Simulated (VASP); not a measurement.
Runs of VASP 6.6.1 on Ga. The structure is that of space group I4/mmm (No. 139), or close to it. The cells are those of the table. 

```tsv
cell	further INCAR settings	gap on the mesh (eV)	pressure (GPa)
a = 3.135 Å, angles 130.1, 130.1, 73.2°, 1 atom	ALGO = Fast; EDIFF = 1e-06; NBANDS = 12	none	1.7
a = 3.020 Å, angles 125.6, 125.6, 80.6°, 1 atom	ALGO = Fast; EDIFF = 1e-07; NBANDS = 12	none	(a)
a = 3.056 Å, angles 127.2, 127.2, 78.0°, 1 atom	ALGO = Fast; EDIFF = 1e-07; NBANDS = 12	none	0.9
a = 2.897 Å, angles 118.5, 118.5, 92.7°, 1 atom	ALGO = Fast; EDIFF = 1e-06; NBANDS = 12	none	0.6
```

Alike in all rows: task single point; level PBEsol; potentials or basis VASP PAW PBE potentials, release 64 (Ga_d); no spin polarisation; k mesh 26 × 26 × 26; cutoff (eV) 520; smearing gaussian 0.15 eV.

Q: Fill in the values left out.

A: (a) 0.5.

Caveats: the PAW data sets were made with another functional, which shifts forces and pressure a little; the stress differs along the axes, from -2 to 4 GPa (at least some runs).

A k mesh can miss the band edges, and the runs leave out spin-orbit coupling on Ga.

A gap of «none» marks levels without a gap at the run's occupations.

Time and hardware: 4 timed runs behind this (PBEsol single point) took 76 s to 1.8 min of wall time each, on one MPI rank of Intel Xeon 6975P-C (Granite Rapids). Launch command: `mpirun -np 1 vasp_std > vasp.out`. The hosts were shared with other jobs, which can slow a run.
